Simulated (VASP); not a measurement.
# ZnO (P6_3mc) in VASP: notebook, part 2 of 2

VASP 6.6.1. Earlier steps stand in the parts before.

## 3. Single point, PBE (11.96 Å³/atom)

This run uses another cell than the first one, of 11.96 Å³/atom.

Contents of INCAR:

```
PREC = Accurate
ENCUT = 520
EDIFF = 1E-6
ISMEAR = 0
SIGMA = 0.02
LREAL = F
LASPH = T
NELM = 80
ALGO = Normal
ISIF = 2
LWAVE = F
LCHARG = F
GGA = PE
NBANDS = 26
```

Contents of KPOINTS:

```
Automatic mesh
0
Gamma
  12 12 6
```

Contents of POSCAR:

```
ZnO
1.0
    3.2463678875      0.0000000000      0.0000000000
   -1.6231839437      2.8114370606      0.0000000000
    0.0000000000      0.0000000000      5.2398481122
Zn O
2 2
Direct
    0.3333333333      0.6666666667      0.4999697864
    0.6666666667      0.3333333333     -0.0000302136
    0.6666666667      0.3333333333      0.3790402136
    0.3333333333      0.6666666667      0.8790402136
```

Potentials or basis: VASP PAW PBE potentials, release 64 (Zn, O).

Started as:

```
$ cat potpaw_PBE.64/Zn/POTCAR potpaw_PBE.64/O/POTCAR > POTCAR
$ mpirun -np 1 vasp_std > vasp.out
```

OUTCAR:

```text
PREC = Accurate
   ENCUT = 520
   EDIFF = 1E-6
   ISMEAR = 0
   LREAL = F
   LASPH = T
   NELM = 80
   ISIF = 2
   GGA = PE

 ion  position               nearest neighbor table
   1  0.333  0.667  0.500-   3 1.98   3 1.98   3 1.98   4 1.99
   2  0.667  0.333  1.000-   4 1.98   4 1.98   4 1.98   3 1.99
   3  0.667  0.333  0.379-   1 1.98   1 1.98   1 1.98   2 1.99
   4  0.333  0.667  0.879-   2 1.98   2 1.98   2 1.98   1 1.99

  LATTYP: Found a hexagonal cell.
 ALAT       =     3.2463678875
 C/A-ratio  =     1.6140647930

  Lattice vectors:

 A1 = (   3.2463678875,   0.0000000000,   0.0000000000)
 A2 = (  -1.6231839437,   2.8114370606,   0.0000000000)
 A3 = (   0.0000000000,   0.0000000000,   5.2398481122)

Analysis of symmetry for initial positions (statically):
=====================================================================
 Subroutine PRICEL returns:
 Original cell was already a primitive cell.

 Routine SETGRP: Setting up the symmetry group for a
 hexagonal supercell.

 Subroutine GETGRP returns: Found 12 space group operations
 (whereof  6 operations were pure point group operations)
 out of a pool of 24 trial point group operations.

The static configuration has the point symmetry C_3v.
 The point group associated with its full space group is C_6v.

Analysis of symmetry for dynamics (positions and initial velocities):
=====================================================================
 Subroutine PRICEL returns:
 Original cell was already a primitive cell.

 Routine SETGRP: Setting up the symmetry group for a
 hexagonal supercell.

 Subroutine GETGRP returns: Found 12 space group operations
 (whereof  6 operations were pure point group operations)
 out of a pool of 24 trial point group operations.

The dynamic configuration has the point symmetry C_3v.
 The point group associated with its full space group is C_6v.

 Subroutine INISYM returns: Found 12 space group operations
 (whereof  6 operations are pure point group operations),
 and found     1 'primitive' translations

----------------------------------------------------------------------------------------

                                     Primitive cell

  volume of cell :      47.8239

  direct lattice vectors                    reciprocal lattice vectors
     3.246367887  0.000000000  0.000000000     0.308036561  0.177844991  0.000000000
    -1.623183944  2.811437061  0.000000000     0.000000000  0.355689983  0.000000000
     0.000000000  0.000000000  5.239848112     0.000000000  0.000000000  0.190845227

  length of vectors
     3.246367887  3.246367887  5.239848112     0.355689983  0.355689983  0.190845227

  position of ions in fractional coordinates (direct lattice)
     0.333333333  0.666666667  0.499969786
     0.666666667  0.333333333  0.999969786
     0.666666667  0.333333333  0.379040214
     0.333333333  0.666666667  0.879040214

  ion indices of the primitive-cell ions
   primitive index   ion index
                 1           1
                 2           2
                 3           3
                 4           4

----------------------------------------------------------------------------------------

 KPOINTS: Automatic mesh

Automatic generation of k-mesh.
 Grid dimensions read from file:
 generate k-points for:   12   12    6

 Generating k-lattice:

  Cartesian coordinates                     Fractional coordinates (reciprocal lattice)
     0.025669713  0.014820416  0.000000000     0.083333333  0.000000000  0.000000000
     0.000000000  0.029640832  0.000000000     0.000000000  0.083333333  0.000000000
     0.000000000  0.000000000  0.031807538     0.000000000  0.000000000  0.166666667

  Length of vectors
     0.029640832  0.029640832  0.031807538

  Shift w.r.t. Gamma in fractional coordinates (k-lattice)
     0.000000000  0.000000000  0.000000000

 Subroutine IBZKPT returns following result:
 ===========================================

 Found     76 irreducible k-points:

 Following reciprocal coordinates:
            Coordinates               Weight
  0.000000  0.000000  0.000000      1.000000
  0.083333  0.000000  0.000000      6.000000
  0.166667  0.000000  0.000000      6.000000
  0.250000  0.000000  0.000000      6.000000
  0.333333  0.000000  0.000000      6.000000
  0.416667  0.000000  0.000000      6.000000
[... 16 lines left out ...]
  0.250000  0.000000  0.166667     12.000000
  0.333333  0.000000  0.166667     12.000000
 [... further k-points ...]
   k-points           NKPTS =     76   k-points in BZ     NKDIM =     76   number of bands    NBANDS=     26
   number of dos      NEDOS =    301   number of ions     NIONS =      4
   total plane-waves  NPLWV =  23040
   dimension x,y,z NGX =    24 NGY =   24 NGZ =   40
   dimension x,y,z NGXF=    48 NGYF=   48 NGZF=   80
   ions per type =               2   2
   NGX,Y,Z   is equivalent  to a cutoff of  12.29, 12.29, 12.69 a.u.
   NGXF,Y,Z  is equivalent  to a cutoff of  24.58, 24.58, 25.38 a.u.
 SYSTEM =  unknown system
   PREC   = accura    normal or accurate (medium, high low for compatibility)
   ISTART =      0    job   : 0-new  1-cont  2-samecut
   ICHARG =      2    charge: 1-file 2-atom 10-const
   ISPIN  =      1    spin polarized calculation?
   LNONCOLLINEAR =      F non collinear calculations
   LSORBIT =      F    spin-orbit coupling
   LASPH  =      T    aspherical Exc in radial PAW
   ENCUT  =  520.0 eV  38.22 Ry    6.18 a.u.   6.04  6.04  9.74*2*pi/ulx,y,z
   NELM   =     80;   NELMIN=  2; NELMDL= -5     # of ELM steps
   EDIFF  = 0.1E-05   stopping-criterion for ELM
   LREAL  =      F    real-space projection
   EDIFFG = 0.1E-04   stopping-criterion for IOM
   NSW    =      0    number of steps for IOM
   IBRION =     -1    ionic relax: 0-MD 1-quasi-New 2-CG
   NFREE  =      0    steps in history (QN), initial steepest desc. (CG)
   ISIF   =      2    stress and relaxation
   ISYM   =      2    0-nonsym 1-usesym 2-fastsym
   POTIM  = 0.5000    time-step for ionic-motion
   TEBEG  =    0.0;   TEEND  =   0.0 temperature during run
   PSTRESS=    0.0 pullay stress
   NELECT =      36.0000    total number of electrons
   NUPDOWN=      -1.0000    fix difference up-down
   EMIN   =  10.00;   EMAX   =-10.00  energy-range for DOS
   EFERMI =   0.00;   METHOD = LEGACY
   ISMEAR =     0;   SIGMA  =   0.02  broadening in eV -4-tet -1-fermi 0-gaus
   EFERMI_NEDOS =   21; number of points for ismear=-14 and -15
   IALGO  =     38    algorithm
   IMIX   =      4    mixing-type and parameters
     AMIX     =   0.40;   BMIX     =  1.00
     AMIX_MAG =   1.60;   BMIX_MAG =  1.00
  volume/ion in A,a.u.               =      11.96        80.68
  Fermi-wavevector in a.u.,A,eV,Ry     =   1.489226  2.814230 30.174937  2.217795
  Thomas-Fermi vector in A             =   2.602162
   LORBIT       =      0    0 simple, 1 ext, 2 COOP (PROOUT), +10 PAW based schemes
   GGA     = PE    functional components
   LHFCALC =     F    Hartree Fock is set to
   AEXX    =    0.0000 exact exchange contribution
   IVDW    =     0    specifies the selected vdW correction
   LEPSILON=     F    determine dielectric tensor
   LRPA    =     F    only Hartree local field effects (RPA)
 non-spin polarized calculation
 Gauss-broadening in eV      SIGMA  =   0.02
  energy-cutoff  :      520.00
  volume of cell :       47.82
 maximum number of plane-waves:      1320
   NGX = 13   NGY = 13   NGZ = 19

 number of electron      36.0000027 magnetization

 Free energy of the ion-electron system (eV)
  ---------------------------------------------------
  ext. energy  EPLUGINS =         0.00000000
  ---------------------------------------------------
  free energy    TOTEN  =       -17.83179823 eV

  energy without entropy =      -17.83179823  energy(sigma->0) =      -17.83179823

 E-fermi :   1.3436     XC(G=0): -10.8868

 val. band max:        1.1651811920   @ k =   0.0000   0.0000   0.0000
 cond. band min:       1.9379544367   @ k =   0.0000   0.0000   0.0000
 fundamental gap:      0.7727732447
 Fermi energy:         1.3435969214

 k-point     1 :       0.0000    0.0000    0.0000
  band No.  band energies     occupation
      1     -16.8927      2.00000
      2     -16.1805      2.00000
      3      -4.5122      2.00000
      4      -4.5122      2.00000
      5      -4.4691      2.00000
      6      -4.4482      2.00000
[... 18 lines left out ...]
     25      15.3041      0.00000
     26      15.3041      0.00000
[... 644 lines left out ...]
      4      -4.5627      2.00000
      5      -4.2805      2.00000
      6      -4.1287      2.00000
[... 18 lines left out ...]
     25      14.5718      0.00000
     26      15.1668      0.00000

 [... further k-points ...]
[... 5 lines left out ...]
  --------------------------------------------------------------------------------------
  -------------------------------------------------------------------------------------
  Total        1.5803620      1.5803620      1.5692935      0.0000000      0.0000000      0.0000000
  in kB       52.9446850     52.9446850     52.5738720      0.0000000      0.0000000      0.0000000
  external PRESSURE =      52.8210807 kB  Pullay stress =       0.0000000 kB

 VOLUME and BASIS-vectors are now :
 -----------------------------------------------------------------------------
  energy-cutoff  :      520.00
  volume of cell :       47.82
      direct lattice vectors                 reciprocal lattice vectors
     3.246367887  0.000000000  0.000000000     0.308036561  0.177844991  0.000000000
    -1.623183944  2.811437061  0.000000000     0.000000000  0.355689983  0.000000000
     0.000000000  0.000000000  5.239848112     0.000000000  0.000000000  0.190845227

 POSITION                                       TOTAL-FORCE (eV/Angst)
 -----------------------------------------------------------------------------------
     -0.00000      1.87429      2.61977         0.000000      0.000000      0.001824
      1.62318      0.93715      5.23969         0.000000     -0.000000      0.001824
      1.62318      0.93715      1.98611        -0.000000      0.000000     -0.001824
     -0.00000      1.87429      4.60604         0.000000     -0.000000     -0.001824
 -----------------------------------------------------------------------------------
    total drift:                               -0.000000     -0.000000     -0.000426

  FREE ENERGIE OF THE ION-ELECTRON SYSTEM (eV)
  ---------------------------------------------------
  free  energy   TOTEN  =       -17.8317982338 eV

  energy  without entropy=      -17.8317982338  energy(sigma->0) =      -17.83179823
```

OSZICAR:

```text
N       E                     dE             d eps       ncg     rms          rms(c)
DAV:   1     0.301571375629E+03    0.30157E+03   -0.18141E+04  3984   0.201E+03
DAV:   2     0.117632740018E+02   -0.28981E+03   -0.27107E+03  4148   0.416E+02
DAV:   3    -0.204228392732E+02   -0.32186E+02   -0.31769E+02  4434   0.141E+02
DAV:   4    -0.210704211563E+02   -0.64758E+00   -0.64590E+00  4414   0.203E+01
DAV:   5    -0.210736731892E+02   -0.32520E-02   -0.32516E-02  4314   0.148E+00    0.146E+01
DAV:   6    -0.176610082053E+02    0.34127E+01   -0.66291E+00  6212   0.616E+01    0.895E+00
DAV:   7    -0.178696512511E+02   -0.20864E+00   -0.29384E+00  4056   0.170E+01    0.536E+00
DAV:   8    -0.178799741909E+02   -0.10323E-01   -0.50307E-01  5842   0.749E+00    0.163E+00
DAV:   9    -0.178289912531E+02    0.50983E-01   -0.10356E-01  5778   0.636E+00    0.295E-01
DAV:  10    -0.178316878071E+02   -0.26966E-02   -0.37121E-02  3992   0.132E+00    0.131E-01
DAV:  11    -0.178317589178E+02   -0.71111E-04   -0.56031E-04  4394   0.262E-01    0.315E-02
DAV:  12    -0.178317949447E+02   -0.36027E-04   -0.98212E-05  4496   0.265E-01    0.184E-02
DAV:  13    -0.178318039994E+02   -0.90547E-05   -0.22769E-05  4524   0.100E-01    0.205E-02
DAV:  14    -0.178317983099E+02    0.56896E-05   -0.14110E-05  4864   0.397E-02    0.232E-03
DAV:  15    -0.178317982338E+02    0.76073E-07   -0.30384E-06  3660   0.161E-02
   1 F= -.17831798E+02 E0= -.17831798E+02  d E =-.716424E-39
```

Wall time 28 s (1 thread of Intel Xeon 6975P-C (Granite Rapids), shared host); peak memory 0.21 GiB.

Results:

* Free energy: -17.8318 eV
* Pressure: 5.3 GPa
* Band gap on the k mesh: 0.77 eV

Caveat: the cell stands under pressure; semilocal functionals underestimate gaps, and a narrow one can read as zero.

## 4. Single point, PBE

This run uses another cell than the first one, of 12.33 Å³/atom.

Contents of INCAR:

```
SYSTEM = ZnO
PREC = Accurate
ENCUT = 520
EDIFF = 1E-6
ISMEAR = 0
SIGMA = 0.02
LREAL = .False.
LASPH = .True.
NELM = 100
ALGO = Normal
ISIF = 2
LWAVE = .False.
LCHARG = .False.
GGA = PE
NBANDS = 26
```

Contents of KPOINTS:

```
Automatic mesh
0
Gamma
  12 12 6
  0 0 0
```

Contents of POSCAR:

```
ZnO
1.0
    3.2794963785      0.0000000000      0.0000000000
   -1.6397481892      2.8401271754      0.0000000000
    0.0000000000      0.0000000000      5.2933196432
Zn O
2 2
Direct
    0.3333333333      0.6666666667      0.4999697864
    0.6666666667      0.3333333333     -0.0000302136
    0.6666666667      0.3333333333      0.3790402136
    0.3333333333      0.6666666667      0.8790402136
```

Started as:

```
$ cat potpaw_PBE.64/Zn/POTCAR potpaw_PBE.64/O/POTCAR > POTCAR
$ mpirun -np 1 vasp_std > vasp.out
```

Run time: 29 s. Hardware: 1 thread of Intel Xeon 6975P-C (Granite Rapids), shared host; peak memory 0.21 GiB.

The run converged. Its results:

| Quantity | Value |
| --- | --- |
| Free energy | -17.8610 eV |
| Pressure | 0.9 GPa |
| Band gap on the k mesh | 0.73 eV |

Levels at points of the mesh, in eV from the valence-band top:
```
           k point  band 14  band 15  band 16  band 17  band 18  band 19  band 20  band 21  band 22  band 23
(0.00, 0.00, 0.00)    -0.75    -0.75    -0.08     0.00     0.00     0.73     5.09     8.07    12.73    12.73
(0.50, 0.00, 0.00)    -3.44    -2.72    -2.15    -1.23    -0.79     5.62     6.82     7.52     8.27    10.40
(0.00, 0.00, 0.50)    -2.23    -0.37    -0.37    -0.37    -0.37     3.36     3.36     9.91     9.91    13.01
(0.50, 0.00, 0.50)    -3.69    -1.43    -1.43    -1.32    -1.32     5.64     5.64     8.23     8.23    11.15
```

Caveat: semilocal functionals underestimate gaps, and a narrow one can read as zero.

## 5. Single point, PBE (12.70 Å³/atom)

This run uses another cell than the first one, of 12.70 Å³/atom.

Contents of INCAR:

```
PREC     = Accurate       # precision mode
ENCUT    = 520            # plane-wave cutoff, eV
EDIFF    = 1E-6           # SCF threshold, eV
ISMEAR   = 0              # smearing method
SIGMA    = 0.02           # smearing width, eV
LREAL    = False          # projectors in reciprocal space
LASPH    = True           # aspherical terms in the spheres
NELM     = 60             # most SCF steps
ALGO     = Normal         # electronic algorithm
ISIF     = 2              # what is computed and relaxed
LWAVE    = False          # write WAVECAR
LCHARG   = False          # write CHGCAR
GGA      = PE             # functional
NBANDS   = 26             # bands
```

Contents of KPOINTS:

```
Automatic mesh
0
Gamma
  12 12 6
```

Contents of POSCAR:

```
ZnO
1.0
    3.3119687515      0.0000000000      0.0000000000
   -1.6559843758      2.8682490753      0.0000000000
    0.0000000000      0.0000000000      5.3457321573
Zn O
2 2
Direct
    0.3333333333      0.6666666667      0.4999697864
    0.6666666667      0.3333333333     -0.0000302136
    0.6666666667      0.3333333333      0.3790402136
    0.3333333333      0.6666666667      0.8790402136
```

Started as:

```
$ cat potpaw_PBE.64/Zn/POTCAR potpaw_PBE.64/O/POTCAR > POTCAR
$ mpirun -np 1 vasp_std > vasp.out
```

Wall time 44 s (1 thread of Intel Xeon 6975P-C (Granite Rapids), shared host); peak memory 0.22 GiB.

Results (log left out):

| Property | Result |
| --- | --- |
| Free energy | -17.8532 eV |
| Pressure | -2.8 GPa |
| Band gap on the k mesh | 0.68 eV |

Levels at points of the mesh, in eV from the valence-band top:
| k point | band 16 | band 17 | band 18 | band 19 | band 20 | band 21 |
| --- | --- | --- | --- | --- | --- | --- |
| (0.00, 0.00, 0.00) | -0.07 | 0.00 | 0.00 | 0.68 | 4.98 | 7.97 |
| (0.50, 0.00, 0.00) | -2.05 | -1.19 | -0.76 | 5.49 | 6.78 | 7.49 |
| (0.00, 0.00, 0.50) | -0.36 | -0.36 | -0.36 | 3.29 | 3.29 | 9.79 |
| (0.50, 0.00, 0.50) | -1.37 | -1.26 | -1.26 | 5.58 | 5.58 | 8.06 |

Caveat: semilocal functionals underestimate gaps, and a narrow one can read as zero.

## 6. The runs side by side

```csv
cell,gap on the mesh (eV),pressure (GPa)
"a = 3.213, b = 3.213, c = 5.185 Å, angles 90.0, 90.0, 120.0°, 4 atoms",0.82,10.3
"a = 3.246, b = 3.246, c = 5.240 Å, angles 90.0, 90.0, 120.0°, 4 atoms",0.77,5.3
"a = 3.279, b = 3.279, c = 5.293 Å, angles 90.0, 90.0, 120.0°, 4 atoms",0.73,0.9
"a = 3.312, b = 3.312, c = 5.346 Å, angles 90.0, 90.0, 120.0°, 4 atoms",0.68,-2.8
```

Alike in all rows: task single point; level PBE; potentials or basis VASP PAW PBE potentials, release 64 (Zn, O); no spin polarisation; k mesh 12 × 12 × 6; cutoff (eV) 520; smearing gaussian 0.02 eV.

Caveats: semilocal functionals underestimate gaps, and a narrow one can read as zero (at least some runs); the cell stands under pressure (at least some runs).

Total energies depend on the potentials used, so only differences within one code and one set of settings carry meaning.

## 7. How close it comes

Step 4. A measured gap of ZnO is 3.37 eV (quoted in “Electronic structure of alkaline earth and post-transition metal oxides”, 2009, arxiv:0908.1581); the calculated 0.73 eV misses it by -2.64 eV. So large a miss can be the level of theory's own, or it may mean another phase, state or a wrong row. The value is that of PBE, without temperature or zero-point motion. Semilocal functionals fall short of measured gaps as a rule.
